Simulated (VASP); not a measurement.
Wanted: the native input for a VASP 6.6.1 run.

```yaml
Task: single point
Functional: r2SCAN
Potentials_or_basis: VASP PAW PBE potentials, release 64 (K_sv, Ta_pv, O)
Cutoff: 520 eV
k_mesh: 6 × 6 × 6
Occupations: gaussian, width 0.05 eV
Spin: no spin polarisation
Dipole_correction: no
Further_INCAR_settings: ALGO = Normal; EDIFF = 1e-07; NBANDS = 27
```

The system is KTaO3.

```
K Ta O
1.0
     4.00334    0.25021    0.25021
     0.25021    4.00334    0.25021
     0.25021    0.25021    4.00334
K Ta O
1 1 3
Direct
  0.50000 0.50000 0.50000
  0.00000 0.00000 0.00000
  0.50000 0.00000 0.00000
  0.00000 0.50000 0.00000
  0.00000 0.00000 0.50000
```

This cell differs from its parent crystal: ratio of the length along [111] to the lengths across it x 1.2, volume and fractional coordinates fixed.

The input as run:

POSCAR

```
KTaO3
1.0
    4.0033429269      0.2502089329      0.2502089329
    0.2502089329      4.0033429269      0.2502089329
    0.2502089329      0.2502089329      4.0033429269
K Ta O
1 1 3
Direct
    0.5000000000      0.5000000000      0.5000000000
    0.0000000000      0.0000000000      0.0000000000
    0.5000000000      0.0000000000      0.0000000000
    0.0000000000      0.5000000000      0.0000000000
    0.0000000000      0.0000000000      0.5000000000
```

INCAR.step1

```
SYSTEM = KTaO3
ALGO = Normal ; EDIFF = 1E-4
ENCUT = 520 ; GGA = PE
ISMEAR = 0 ; LASPH = .TRUE.
LCHARG = .FALSE. ; LREAL = .FALSE.
LWAVE = .TRUE. ; NBANDS = 27
NELM = 80 ; PREC = Accurate
SIGMA = 0.05
```

INCAR.step2

```
SYSTEM = KTaO3
ALGO = Normal ; EDIFF = 1E-7
ENCUT = 520 ; ISIF = 2
ISMEAR = 0 ; ISTART = 1
LASPH = .TRUE. ; LCHARG = .TRUE.
LELF = .TRUE. ; LMIXTAU = .TRUE.
LREAL = .FALSE. ; LVHAR = .TRUE.
LWAVE = .FALSE. ; METAGGA = R2SCAN
NBANDS = 27 ; NELM = 80
PREC = Accurate ; SIGMA = 0.05
```

KPOINTS

```
k-points
0
G
  6 6 6
  0 0 0
```

Potentials or basis: VASP PAW PBE potentials, release 64 (K_sv, Ta_pv, O).

Run with:

```sh
$ cat potpaw_PBE.64/K_sv/POTCAR potpaw_PBE.64/Ta_pv/POTCAR potpaw_PBE.64/O/POTCAR > POTCAR
$ cp INCAR.step1 INCAR
$ mpirun -np 1 vasp_std > vasp.out
$ cp INCAR.step2 INCAR
$ mpirun -np 1 vasp_std > vasp.out
```

It gave:

```yaml
Pressure: 0.8 GPa
Band_gap_on_the_k_mesh: 1.93 eV (least direct gap 2.26 eV)
```

Caveat: the PAW data sets were made with another functional, which shifts forces and pressure a little; spin-orbit coupling is left out, which moves the levels of the heavy elements.

It took 86 s on 1 thread of Intel(R) Xeon(R) 6975P-C (Granite Rapids), on a shared host, peak memory 0.2 GiB.
